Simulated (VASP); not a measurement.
# AlNi (I4/mmm) in VASP: further runs

The runs below take AlNi through single point, with PBE.

All numbers are computed with VASP 6.6.1; they aren't measurements. Logs are shortened: lines on timing, memory, paths and dates and some standing lists are left out, and cuts for length are marked.

## Step 1: The cell of the first run

The structure is tetragonal, space group I4/mmm (No. 139). Conventional cell: a = 4.091 Å, b = 4.091 Å, c = 5.786 Å, α = 90.00°, β = 90.00°, γ = 90.00°. Al (site symmetry mmm) has 8 Ni at 2.44 to 2.58 Å and 6 Al at 2.89 Å within 3.2 Å. Within 3.2 Å of Ni (site symmetry 4mm) lie 8 Al at 2.44 to 2.58 Å and 6 Ni at 2.65 to 3.13 Å.

## Step 2: Single point, PBE (atoms displaced along a vibrational mode)

INCAR reads:

```
SYSTEM = AlNi
ALGO = Normal ; EDIFF = 1E-6
ENCUT = 600 ; GGA = PE
GGA_COMPAT = .False. ; ISIF = 2
ISMEAR = 0 ; LASPH = .True.
LCHARG = .False. ; LREAL = .False.
LWAVE = .False. ; NBANDS = 21
NELM = 120 ; PREC = Accurate
SIGMA = 0.15
```

KPOINTS reads:

```
k-points
0
Gamma
  18 18 18
  0 0 0
```

POSCAR reads:

```
AlNi
1.0
   -2.8930835280      0.0000000000     -2.8930835280
    0.0000000000     -2.8930835280     -2.8930835280
   -2.8930835280     -2.8930835280      0.0000000000
Al Ni
2 2
Direct
    0.0000000000      0.0000000000      0.0000000000
    0.5000000000      0.5000000000      0.5000000000
    0.2292608822      0.2292608822      0.2707391178
    0.7707391178      0.7707391178      0.7292608822
```

Potentials or basis: VASP PAW PBE potentials, release 64 (Al, Ni).

Run with:

```console
> cat potpaw_PBE.64/Al/POTCAR potpaw_PBE.64/Ni/POTCAR > POTCAR
> mpirun -np 1 vasp_std > vasp.out
```

OUTCAR:

```text
SYSTEM = AlNi
   EDIFF = 1E-6
   ENCUT = 600
   GGA = PE
   ISIF = 2
   ISMEAR = 0
   LASPH = .True.
   LREAL = .False.
   NELM = 120
   PREC = Accurate

 ion  position               nearest neighbor table
   1  0.000  0.000  0.000-   4 2.44   3 2.44   4 2.44   3 2.44   4 2.58   4 2.58   3 2.58   3 2.58
                             2 2.89   2 2.89   2 2.89   2 2.89   2 2.89   2 2.89
   2  0.500  0.500  0.500-   3 2.44   3 2.44   4 2.44   4 2.44   3 2.58   4 2.58   3 2.58   4 2.58
                             1 2.89   1 2.89   1 2.89   1 2.89   1 2.89   1 2.89
   3  0.229  0.229  0.271-   2 2.44   2 2.44   1 2.44   1 2.44   2 2.58   1 2.58   1 2.58   2 2.58
                             4 2.65   4 2.90   4 2.90   4 2.90   4 2.90
   4  0.771  0.771  0.729-   2 2.44   2 2.44   1 2.44   1 2.44   2 2.58   1 2.58   1 2.58   2 2.58
                             3 2.65   3 2.90   3 2.90   3 2.90   3 2.90

  LATTYP: Found a face centered cubic cell.
 ALAT       =     5.7861670560

  Lattice vectors:

 A1 = (  -2.8930835280,   0.0000000000,  -2.8930835280)
 A2 = (   0.0000000000,  -2.8930835280,  -2.8930835280)
 A3 = (  -2.8930835280,  -2.8930835280,   0.0000000000)

Analysis of symmetry for initial positions (statically):
=====================================================================
 Subroutine PRICEL returns:
 Original cell was already a primitive cell.

 Routine SETGRP: Setting up the symmetry group for a
 face centered cubic supercell.

 Subroutine GETGRP returns: Found 16 space group operations
 (whereof  8 operations were pure point group operations)
 out of a pool of 48 trial point group operations.

The static configuration has the point symmetry D_2h.
 The point group associated with its full space group is D_4h.

Analysis of symmetry for dynamics (positions and initial velocities):
=====================================================================
 Subroutine PRICEL returns:
 Original cell was already a primitive cell.

 Routine SETGRP: Setting up the symmetry group for a
 face centered cubic supercell.

 Subroutine GETGRP returns: Found 16 space group operations
 (whereof  8 operations were pure point group operations)
 out of a pool of 48 trial point group operations.

The dynamic configuration has the point symmetry D_2h.
 The point group associated with its full space group is D_4h.

 Subroutine INISYM returns: Found 16 space group operations
 (whereof  8 operations are pure point group operations),
 and found     1 'primitive' translations

----------------------------------------------------------------------------------------

                                     Primitive cell

  volume of cell :      48.4298

  direct lattice vectors                    reciprocal lattice vectors
    -2.893083528  0.000000000 -2.893083528    -0.172825981  0.172825981 -0.172825981
     0.000000000 -2.893083528 -2.893083528     0.172825981 -0.172825981 -0.172825981
    -2.893083528 -2.893083528  0.000000000    -0.172825981 -0.172825981  0.172825981

  length of vectors
     4.091437962  4.091437962  4.091437962     0.299343381  0.299343381  0.299343381

  position of ions in fractional coordinates (direct lattice)
     0.000000000  0.000000000  0.000000000
     0.500000000  0.500000000  0.500000000
     0.229260882  0.229260882  0.270739118
     0.770739118  0.770739118  0.729260882

  ion indices of the primitive-cell ions
   primitive index   ion index
                 1           1
                 2           2
                 3           3
                 4           4

----------------------------------------------------------------------------------------

 KPOINTS: k-points

Automatic generation of k-mesh.
 Grid dimensions read from file:
 generate k-points for:   18   18   18

 Generating k-lattice:

  Cartesian coordinates                     Fractional coordinates (reciprocal lattice)
    -0.009601443  0.009601443 -0.009601443     0.055555556  0.000000000  0.000000000
     0.009601443 -0.009601443 -0.009601443     0.000000000  0.055555556  0.000000000
    -0.009601443 -0.009601443  0.009601443     0.000000000  0.000000000  0.055555556

  Length of vectors
     0.016630188  0.016630188  0.016630188

  Shift w.r.t. Gamma in fractional coordinates (k-lattice)
     0.000000000  0.000000000  0.000000000

 Subroutine IBZKPT returns following result:
 ===========================================

 Found    480 irreducible k-points:

 Following reciprocal coordinates:
            Coordinates               Weight
  0.000000  0.000000  0.000000      1.000000
  0.055556  0.000000  0.000000      8.000000
  0.111111  0.000000  0.000000      8.000000
  0.166667  0.000000  0.000000      8.000000
  0.222222  0.000000  0.000000      8.000000
  0.277778  0.000000  0.000000      8.000000
[... 16 lines left out ...]
  0.388889  0.055556  0.000000      8.000000
  0.000000  0.388889  0.055556     16.000000
 [... further k-points ...]
   k-points           NKPTS =    480   k-points in BZ     NKDIM =    480   number of bands    NBANDS=     21
   number of dos      NEDOS =    301   number of ions     NIONS =      4
   total plane-waves  NPLWV =  46656
   dimension x,y,z NGX =    36 NGY =   36 NGZ =   36
   dimension x,y,z NGXF=    72 NGYF=   72 NGZF=   72
   ions per type =               2   2
   NGX,Y,Z   is equivalent  to a cutoff of  14.63, 14.63, 14.63 a.u.
   NGXF,Y,Z  is equivalent  to a cutoff of  29.26, 29.26, 29.26 a.u.
 SYSTEM =  AlNi
   PREC   = accura    normal or accurate (medium, high low for compatibility)
   ISTART =      0    job   : 0-new  1-cont  2-samecut
   ICHARG =      2    charge: 1-file 2-atom 10-const
   ISPIN  =      1    spin polarized calculation?
   LNONCOLLINEAR =      F non collinear calculations
   LSORBIT =      F    spin-orbit coupling
   LASPH  =      T    aspherical Exc in radial PAW
   ENCUT  =  600.0 eV  44.10 Ry    6.64 a.u.   8.17  8.17  8.17*2*pi/ulx,y,z
   NELM   =    120;   NELMIN=  2; NELMDL= -5     # of ELM steps
   EDIFF  = 0.1E-05   stopping-criterion for ELM
   LREAL  =      F    real-space projection
[... 7 lines left out ...]
   TEBEG  =    0.0;   TEEND  =   0.0 temperature during run
   PSTRESS=    0.0 pullay stress
   NELECT =      26.0000    total number of electrons
   NUPDOWN=      -1.0000    fix difference up-down
   EMIN   =  10.00;   EMAX   =-10.00  energy-range for DOS
   EFERMI =   0.00;   METHOD = LEGACY
   ISMEAR =     0;   SIGMA  =   0.15  broadening in eV -4-tet -1-fermi 0-gaus
   EFERMI_NEDOS =   21; number of points for ismear=-14 and -15
   IALGO  =     38    algorithm
   IMIX   =      4    mixing-type and parameters
     AMIX     =   0.40;   BMIX     =  1.00
     AMIX_MAG =   1.60;   BMIX_MAG =  1.00
  volume/ion in A,a.u.               =      12.11        81.71
  Fermi-wavevector in a.u.,A,eV,Ry     =   1.330541  2.514358 24.086934  1.770340
  Thomas-Fermi vector in A             =   2.459620
   LORBIT       =      0    0 simple, 1 ext, 2 COOP (PROOUT), +10 PAW based schemes
   GGA     = PE    functional components
   LHFCALC =     F    Hartree Fock is set to
   AEXX    =    0.0000 exact exchange contribution
   IVDW    =     0    specifies the selected vdW correction
   LEPSILON=     F    determine dielectric tensor
   LRPA    =     F    only Hartree local field effects (RPA)
 non-spin polarized calculation
 Gauss-broadening in eV      SIGMA  =   0.15
  energy-cutoff  :      600.00
  volume of cell :       48.43
 maximum number of plane-waves:      1639
 NGX is ok and might be reduce to    36

 number of electron      25.9999997 magnetization

 Free energy of the ion-electron system (eV)
  ---------------------------------------------------
  ext. energy  EPLUGINS =         0.00000000
  ---------------------------------------------------
  free energy    TOTEN  =       -20.99868417 eV

  energy without entropy =      -20.98050614  energy(sigma->0) =      -20.98959516

 E-fermi :   9.8493     XC(G=0): -11.9811

 val. band max:        9.8467723481   @ k =   0.2222   0.2222   0.0000
 cond. band min:       9.8503755993   @ k =   0.4444   0.2778   0.0556
 fundamental gap:      0.0036032513
 Fermi energy:         9.8493383174

 k-point     1 :       0.0000    0.0000    0.0000
  band No.  band energies     occupation
      1      -1.1850      2.00000
      2       5.8049      2.00000
      3       5.8049      2.00000
      4       5.8434      2.00000
      5       6.6797      2.00000
      6       6.6884      2.00000
[... 13 lines left out ...]
     20      15.3204      0.00000
     21      15.4890      0.00000

 k-point     2 :       0.0556    0.0000    0.0000
  band No.  band energies     occupation
      1      -1.1427      2.00000
      2       5.7719      2.00000
      3       5.8216      2.00000
      4       5.8514      2.00000
      5       6.6834      2.00000
      6       6.6922      2.00000
[... 13 lines left out ...]
     20      15.1845      0.00000
     21      15.3637      0.00000

 k-point     3 :       0.1111    0.0000    0.0000
  band No.  band energies     occupation
      1      -1.0162      2.00000
      2       5.6473      2.00000
      3       5.8709      2.00000
      4       5.8974      2.00000
      5       6.6944      2.00000
      6       6.7037      2.00000
[... 13 lines left out ...]
     20      15.1890      0.00000
     21      15.5287      0.00000
[... 457 lines left out ...]
 k-point    23 :       0.3889    0.0556    0.0000
  band No.  band energies     occupation
      1       0.6752      2.00000
      2       3.6427      2.00000
      3       6.4150      2.00000
      4       6.4224      2.00000
      5       6.7033      2.00000
      6       6.8674      2.00000
[... 13 lines left out ...]
     20      18.3187      0.00000
     21      19.2115      0.00000

 k-point    24 :       0.0000    0.3889    0.0556
  band No.  band energies     occupation
      1       0.6752      2.00000
      2       3.6421      2.00000
      3       6.4091      2.00000
      4       6.4191      2.00000
      5       6.7115      2.00000
      6       6.8522      2.00000
[... 13 lines left out ...]
     20      18.3652      0.00000
     21      19.2099      0.00000

 [... further k-points ...]

------------------------ aborting loop because EDIFF is reached ----------------------------------------

  FORCE on cell =-STRESS in cart. coord.  units (eV):
  Direction    XX          YY          ZZ          XY          YZ          ZX
  --------------------------------------------------------------------------------------
  -------------------------------------------------------------------------------------
  Total        0.2541352      0.2541352      0.7245087      0.0000000      0.0000000      0.0000000
  in kB        8.4074142      8.4074142     23.9685226      0.0000000      0.0000000      0.0000000
  external PRESSURE =      13.5944503 kB  Pullay stress =       0.0000000 kB

 VOLUME and BASIS-vectors are now :
 -----------------------------------------------------------------------------
  energy-cutoff  :      600.00
  volume of cell :       48.43
      direct lattice vectors                 reciprocal lattice vectors
    -2.893083528  0.000000000 -2.893083528    -0.172825981  0.172825981 -0.172825981
     0.000000000 -2.893083528 -2.893083528     0.172825981 -0.172825981 -0.172825981
    -2.893083528 -2.893083528  0.000000000    -0.172825981 -0.172825981  0.172825981

 POSITION                                       TOTAL-FORCE (eV/Angst)
 -----------------------------------------------------------------------------------
      0.00000      0.00000      0.00000        -0.000000      0.000000      0.000000
     -2.89308     -2.89308     -2.89308         0.000000      0.000000      0.000000
     -1.44654     -1.44654     -1.32654         0.000000     -0.000000     -0.776273
     -4.33963     -4.33963     -4.45963         0.000000     -0.000000      0.776273
 -----------------------------------------------------------------------------------
    total drift:                               -0.000000     -0.000000     -0.000000

  FREE ENERGIE OF THE ION-ELECTRON SYSTEM (eV)
  ---------------------------------------------------
  free  energy   TOTEN  =       -20.9986841732 eV

  energy  without entropy=      -20.9805061439  energy(sigma->0) =      -20.98959516
```

It took 11 min on 1 thread of Oxide Virtual Turin-like, shared host; peak memory 0.58 GiB.

Results:

```
Free energy            : -20.9987 eV
Pressure               : 1.4 GPa
Largest force          : 0.776 eV/Å
Band gap on the k mesh : zero (bands 13 and 14 overlap by 2.77 eV)
```

Forces on the atoms (eV/Å):
```
Al   0.000  0.000  0.000
Al   0.000  0.000  0.000
Ni   0.000  0.000 -0.776
Ni   0.000  0.000  0.776
```

Caveat: the cell differs from its parent crystal (atoms displaced along a vibrational mode). Spin polarisation is off, so any magnetic state and its effect on volume and gap are missing.

## Step 3: Single point, PBE (atoms displaced along a vibrational mode)

INCAR reads:

```
PREC = Accurate
ENCUT = 600
EDIFF = 1E-6
ISMEAR = 0
SIGMA = 0.15
LREAL = F
LASPH = T
NELM = 120
ALGO = Normal
ISIF = 2
LWAVE = F
LCHARG = F
GGA = PE
NBANDS = 21
GGA_COMPAT = F
```

KPOINTS reads:

```
regular mesh
0
Gamma
  18 18 18
```

POSCAR: that of step 2 with these lines changed.

```diff
@@ -10,3 +10,3 @@
     0.5000000000      0.5000000000      0.5000000000
-    0.2292608822      0.2292608822      0.2707391178
-    0.7707391178      0.7707391178      0.7292608822
+    0.2396304411      0.2396304411      0.2603695589
+    0.7603695589      0.7603695589      0.7396304411
```

Potentials or basis: VASP PAW PBE potentials, release 64 (Al, Ni).

Run with:

```console
> cat potpaw_PBE.64/Al/POTCAR potpaw_PBE.64/Ni/POTCAR > POTCAR
> mpirun -np 1 vasp_std > vasp.out
```

Run time: 13 min. Hardware: 1 thread of Oxide Virtual Turin-like, shared host; peak memory 0.59 GiB.

The run converged. Its results:

* Free energy: -21.0655 eV
* Pressure: 0.3 GPa
* Largest force: 0.355 eV/Å
* Band gap on the k mesh: zero (bands 13 and 14 overlap by 2.71 eV)

Forces on the atoms (eV/Å):
```
Al   0.000  0.000  0.000
Al   0.000  0.000  0.000
Ni   0.000  0.000 -0.355
Ni   0.000  0.000  0.355
```

Stress tensor (GPa, compression positive):
```
0.21 0.00 0.00
0.00 0.21 0.00
0.00 0.00 0.59
```

Levels at points of the mesh, in eV from the Fermi level:
| k point | band 9 | band 10 | band 11 | band 12 | band 13 | band 14 | band 15 | band 16 | band 17 | band 18 |
| --- | --- | --- | --- | --- | --- | --- | --- | --- | --- | --- |
| (0.00, 0.00, 0.00) | -1.51 | -0.98 | -0.97 | 2.03 | 2.04 | 2.04 | 3.61 | 4.38 | 4.38 | 4.39 |
| (0.50, 0.00, 0.00) | -2.16 | -2.13 | -2.01 | -1.96 | 2.01 | 2.16 | 2.34 | 2.45 | 4.04 | 4.07 |
| (0.50, 0.50, 0.00) | -2.20 | -2.02 | -2.02 | -1.43 | -1.01 | -0.62 | 1.46 | 2.41 | 8.28 | 9.97 |
| (0.00, 0.50, 0.50) | -2.18 | -2.05 | -2.03 | -1.40 | -1.00 | -0.63 | 1.46 | 2.40 | 8.29 | 9.97 |

Caveat: the cell differs from its parent crystal (atoms displaced along a vibrational mode). Spin polarisation is off, so any magnetic state and its effect on volume and gap are missing.

## Step 4: Single point, PBE (atoms displaced along a vibrational mode)

INCAR reads:

```
  PREC = Accurate
  ENCUT = 600
  EDIFF = 1E-6
  ISMEAR = 0
  SIGMA = 0.15
  LREAL = F
  LASPH = T
  NELM = 120
  ALGO = Normal
  ISIF = 2
  LWAVE = F
  LCHARG = F
  GGA = PE
  NBANDS = 21
  GGA_COMPAT = F
```

KPOINTS is that of step 3.

POSCAR: that of step 3 with these lines changed.

```diff
@@ -10,3 +10,3 @@
     0.5000000000      0.5000000000      0.5000000000
-    0.2396304411      0.2396304411      0.2603695589
-    0.7603695589      0.7603695589      0.7396304411
+    0.2551847794      0.2551847794      0.2448152206
+    0.7448152206      0.7448152206      0.7551847794
```

Run with:

```console
> cat potpaw_PBE.64/Al/POTCAR potpaw_PBE.64/Ni/POTCAR > POTCAR
> mpirun -np 1 vasp_std > vasp.out
```

Run time: 14 min. Hardware: 1 thread of Oxide Virtual Turin-like, shared host; peak memory 0.59 GiB.

It converged, with:

```yaml
Free_energy: -21.0813 eV
Pressure: 0.1 GPa
Largest_force: 0.174 eV/Å
Band_gap_on_the_k_mesh: zero (bands 13 and 14 overlap by 2.80 eV)
```

Forces on the atoms (eV/Å):
```
Al   0.000  0.000  0.000
Al   0.000  0.000  0.000
Ni   0.000  0.000  0.174
Ni   0.000  0.000 -0.174
```

Stress tensor (GPa, compression positive):
```
0.05 0.00 0.00
0.00 0.05 0.00
0.00 0.00 0.15
```

Levels at points of the mesh, in eV from the Fermi level:
```tsv
k point	band 9	band 10	band 11	band 12	band 13	band 14	band 15	band 16	band 17	band 18
(0.00, 0.00, 0.00)	-1.51	-0.97	-0.97	2.02	2.02	2.02	3.59	4.39	4.39	4.39
(0.50, 0.00, 0.00)	-2.12	-2.10	-2.04	-2.02	2.13	2.20	2.29	2.35	4.03	4.05
(0.50, 0.50, 0.00)	-2.20	-2.03	-2.03	-1.43	-1.00	-0.63	1.46	2.41	8.27	9.96
(0.00, 0.50, 0.50)	-2.20	-2.04	-2.03	-1.42	-1.00	-0.64	1.46	2.41	8.27	9.96
```

Caveat: the cell differs from its parent crystal (atoms displaced along a vibrational mode). Spin polarisation is off, so any magnetic state and its effect on volume and gap are missing.

## Step 5: The runs side by side

| cell | gap on the mesh (eV) | pressure (GPa) | largest force (eV/Å) |
| --- | --- | --- | --- |
| as given, atomic positions A | none | 1.4 | 0.78 |
| as given, atomic positions B | none | 0.3 | 0.35 |
| as given, atomic positions C | none | 0.1 | 0.17 |

Alike in all rows: task single point; level PBE; potentials or basis VASP PAW PBE potentials, release 64 (Al, Ni); no spin polarisation; k mesh 18 × 18 × 18; cutoff (eV) 600; smearing gaussian 0.15 eV.

Absolute energies hang on the potentials; compare differences alone.
